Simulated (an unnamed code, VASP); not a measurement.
## BAs: VASP beside the unnamed code

The input INCAR:

```
SYSTEM = BAs
  ALGO = Normal
  DIPOL = 0.5 0.5 0.342
  EDIFF = 1E-6
  ENCUT = 420
  GGA = PE
  GGA_COMPAT = .FALSE.
  IDIPOL = 3
  ISIF = 2
  ISMEAR = 0
  IVDW = 12
  LASPH = .TRUE.
  LCHARG = .FALSE.
  LDIPOL = .TRUE.
  LREAL = .FALSE.
  LWAVE = .FALSE.
  NBANDS = 16
  NELM = 120
  NELMDL = -8
  PREC = Accurate
  SIGMA = 0.05
```

Contents of KPOINTS:

```
k-points
0
G
  9 9 1
  0 0 0
```

The input POSCAR:

```
BAs
1.0
    3.3752581598      0.0000000000      0.0000000000
   -1.6876290799      2.9230593107      0.0000000000
    0.0000000000      0.0000000000     17.5000000000
B As
2 2
Direct
    0.3333333333      0.6666666667      0.2571428571
    0.3333333333      0.6666666667      0.4274285714
    0.6666666667      0.3333333333      0.2571428571
    0.6666666667      0.3333333333      0.4274285714
```

Input for the unnamed code:

```yaml
crystal:
  lattice:
    - [3.3752581874, 0.0, 0.0]
    - [-1.6876290937, 2.9230593346, 0.0]
    - [0.0, 0.0, 17.5]
  atoms:
    - { symbol: B, position: [0.3333333333, 0.6666666667, 0.2571428571] }
    - { symbol: As, position: [0.6666666667, 0.3333333333, 0.2571428571] }
    - { symbol: B, position: [0.3333333333, 0.6666666667, 0.4274285714] }
    - { symbol: As, position: [0.6666666667, 0.3333333333, 0.4274285714] }
basis:
  ecutwfc: 420
kpoints:
  mp_grid: { grid: [9, 9, 1] }
hamiltonian:
  xc: pbe
  dispersion: d3bj
scf:
  occupations: { method: gaussian, width: 0.05 }
output:
  forces: true
  eigenvalues: true
efield:
  axis: 3
  dipole_correction: true
  ramp_width: 0.04
```

Alike in both runs: task single point; functional PBE; dispersion D3(BJ); k mesh 9 × 9 × 1; occupations gaussian, width 0.05 eV; no spin polarisation.

|  | VASP | unnamed code |
| --- | --- | --- |
| version | VASP 6.6.1 | unnamed code |
| potentials or method | VASP PAW PBE potentials, release 64 (B, As), cutoff 420 eV | scalar-relativistic, plane waves, PAW |
| valence electrons in the cell | 16 | 36 |

|  | VASP | unnamed code | unnamed code less VASP |
| --- | --- | --- | --- |
| gap on the k mesh at the Fermi level (eV) | 0.15 | 0.15 | +0.007 |
| least direct gap on the mesh (eV) | 0.15 | 0.15 | +0.007 |
| rms of the force components (eV/Å) | 0.282 | 0.280 | -0.0015 |

VASP's potentials hold 16 valence electrons a cell and the unnamed code's 36, so a difference there can come from the potentials and not from the codes.

Time and hardware:

- unnamed code: 3.1 s of wall time on 1 thread of an Arm Neoverse V2, started by `dft run input.yaml --threads 1 --pin off --max-ram 3072MiB --backend cpu --events-out ev --progress --plain --runs-dir out`.

Each run was timed once on a shared host, so it is rough. A run may also have computed things that aren't shown. The unnamed code was a development build. These times show the scale of the cost.
